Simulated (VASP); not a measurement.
A run of VASP 6.6.1:

File POSCAR:

```
ZnSe
1.0
    0.0000000000      2.8710911185      2.8710911185
    2.8710911185      0.0000000000      2.8710911185
    2.8710911185      2.8710911185      0.0000000000
Se Zn
1 1
Direct
    0.7500000000      0.7500000000      0.7500000000
    0.0000000000      0.0000000000      0.0000000000
```

File INCAR.step1:

```
PREC     = Accurate       # precision mode
ENCUT    = 520            # plane-wave cutoff, eV
EDIFF    = 1E-5           # SCF threshold, eV
ISMEAR   = -1             # smearing method
SIGMA    = 0.05           # smearing width, eV
LREAL    = False          # projectors in reciprocal space
LASPH    = True           # aspherical terms in the spheres
NELM     = 60             # most SCF steps
ALGO     = Normal         # electronic algorithm
ISIF     = 2              # what is computed and relaxed
LWAVE    = True           # write WAVECAR
LCHARG   = False          # write CHGCAR
GGA      = PE             # functional
NBANDS   = 16             # bands
```

INCAR.step2

```
PREC     = Accurate       # precision mode
ENCUT    = 520            # plane-wave cutoff, eV
EDIFF    = 1E-6           # SCF threshold, eV
ISMEAR   = -1             # smearing method
SIGMA    = 0.05           # smearing width, eV
LREAL    = False          # projectors in reciprocal space
LASPH    = True           # aspherical terms in the spheres
NELM     = 60             # most SCF steps
ALGO     = Normal         # electronic algorithm
ISIF     = 2              # what is computed and relaxed
LWAVE    = False          # write WAVECAR
LCHARG   = False          # write CHGCAR
GGA      = PE             # functional
LHFCALC  = True           # exact exchange
AEXX     = 0.25           # exact-exchange fraction
PRECFOCK = Normal       
ISTART   = 1            
NBANDS   = 16             # bands
```

File KPOINTS:

```
Automatic mesh
0
Gamma
  4 4 4
```

Potentials or basis: VASP PAW PBE potentials, release 64 (Se, Zn).

The run is started by

```console
$ cat potpaw_PBE.64/Se/POTCAR potpaw_PBE.64/Zn/POTCAR > POTCAR
$ cp INCAR.step1 INCAR
$ mpirun -np 1 vasp_std > vasp.out
$ cp INCAR.step2 INCAR
$ mpirun -np 1 vasp_std > vasp.out
```

Hardware: 1 thread of Intel(R) Xeon(R) Platinum 8488C (Sapphire Rapids), on a shared host.

Estimate the wall time of this run.

Run time: 4.1 min on 1 thread of Intel(R) Xeon(R) Platinum 8488C (Sapphire Rapids), with other jobs on the host, peak memory 0.18 GiB. Counts: k points 8.
